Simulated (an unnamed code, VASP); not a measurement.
Given: the input of a run of VASP 6.6.1 on SiO2.

The input INCAR:

```
SYSTEM = SiO2
ALGO = Normal
EDIFF = 1E-7
EDIFFG = -0.01
ENCUT = 600
GGA = RE
GGA_COMPAT = .False.
IBRION = 2
ISIF = 3
ISMEAR = -1
IVDW = 12
LASPH = .True.
LCHARG = .False.
LREAL = .False.
LWAVE = .False.
NELM = 120
NELMIN = 4
NSW = 60
PREC = Accurate
SIGMA = 0.05
```

The input KPOINTS:

```
k-points
0
Gamma
  6 6 4
  0 0 0
```

POSCAR

```
SiO2
1.0
    4.9820000000      0.0000000000      0.0000000000
    0.0000000000      4.9820000000      0.0000000000
    0.0000000000      0.0000000000      6.9630000000
Si O
4 8
Direct
    0.7989700000      0.2010300000      0.7500000000
    0.7010300000      0.7010300000      0.5000000000
    0.2010300000      0.7989700000      0.2500000000
    0.2989700000      0.2989700000      0.0000000000
    0.1034700000      0.2398900000      0.8218700000
    0.2601100000      0.6034700000      0.0718700000
    0.8965300000      0.7601100000      0.3218700000
    0.7398900000      0.3965300000      0.5718700000
    0.6034700000      0.2601100000      0.9281300000
    0.7601100000      0.8965300000      0.6781300000
    0.3965300000      0.7398900000      0.4281300000
    0.2398900000      0.1034700000      0.1781300000
```

Potentials or basis: VASP PAW PBE potentials, release 64 (Si, O).

Launch:

```bash
$ cat potpaw_PBE.64/Si/POTCAR potpaw_PBE.64/O/POTCAR > POTCAR
$ mpirun -np 1 vasp_std > vasp.out
```

Set up the same calculation for the unnamed code. Potentials there: unnamed-code PAW.

As run (the cutoff follows the program's own potentials):

input.yaml

```yaml
crystal:
  lattice:
    - [4.982, 0.0, 0.0]
    - [0.0, 4.982, 0.0]
    - [0.0, 0.0, 6.963]
  atoms:
    - { symbol: Si, position: [0.79897, 0.20103, 0.75] }
    - { symbol: Si, position: [0.70103, 0.70103, 0.5] }
    - { symbol: Si, position: [0.20103, 0.79897, 0.25] }
    - { symbol: Si, position: [0.29897, 0.29897, 0.0] }
    - { symbol: O, position: [0.10347, 0.23989, 0.82187] }
    - { symbol: O, position: [0.26011, 0.60347, 0.07187] }
    - { symbol: O, position: [0.89653, 0.76011, 0.32187] }
    - { symbol: O, position: [0.73989, 0.39653, 0.57187] }
    - { symbol: O, position: [0.60347, 0.26011, 0.92813] }
    - { symbol: O, position: [0.76011, 0.89653, 0.67813] }
    - { symbol: O, position: [0.39653, 0.73989, 0.42813] }
    - { symbol: O, position: [0.23989, 0.10347, 0.17813] }
hamiltonian:
  xc: revpbe
  pseudopotentials: { kind: paw }
  dispersion: d3bj
kpoints:
  mp_grid: { grid: [6, 6, 4] }
scf:
  occupations: { method: fermi_dirac, width: 0.05 }
output:
  forces: true
  stress: true
  eigenvalues: true
relax:
  f_tol: 0.01
  max_steps: 40
  cell: { stress_tol: 0.05 }
```

Potentials or basis: unnamed-code PAW.

The run is started by

```console
$ dft run input.yaml --threads 4 --pin off --max-ram 11264MiB --backend cpu --events-out ev --progress --plain --runs-dir out
```

Both were run:

|  | VASP | unnamed code | unnamed code less VASP |
| --- | --- | --- | --- |
| gap on the k mesh at the Fermi level, each at its own relaxed structure (eV) | 5.86 | 5.84 | -0.027 |
| relaxed volume (Å³/atom) | 13.14 | 13.30 | +0.162 |
| relaxed length of the cell vector where the two differ most in proportion (Å) | 6.649 | 6.680 | +0.0305 |

VASP's potentials were made for PBE, not for revPBE.

Noted on the unnamed code's run: the plane-wave basis is chosen anew once the cell has moved, so the energies of steps on either side of that aren't comparable.

Cost of the runs:

- unnamed code: 77 s of wall time on 4 threads of an Arm Neoverse V1, started by `dft run input.yaml --threads 4 --pin off --max-ram 11264MiB --backend cpu --events-out ev --progress --plain --runs-dir out`.

Each time is that of a single run on a host shared with other jobs, which can slow it. The unnamed code's time covers its whole relaxation, of 12 steps. The unnamed code was a development build.
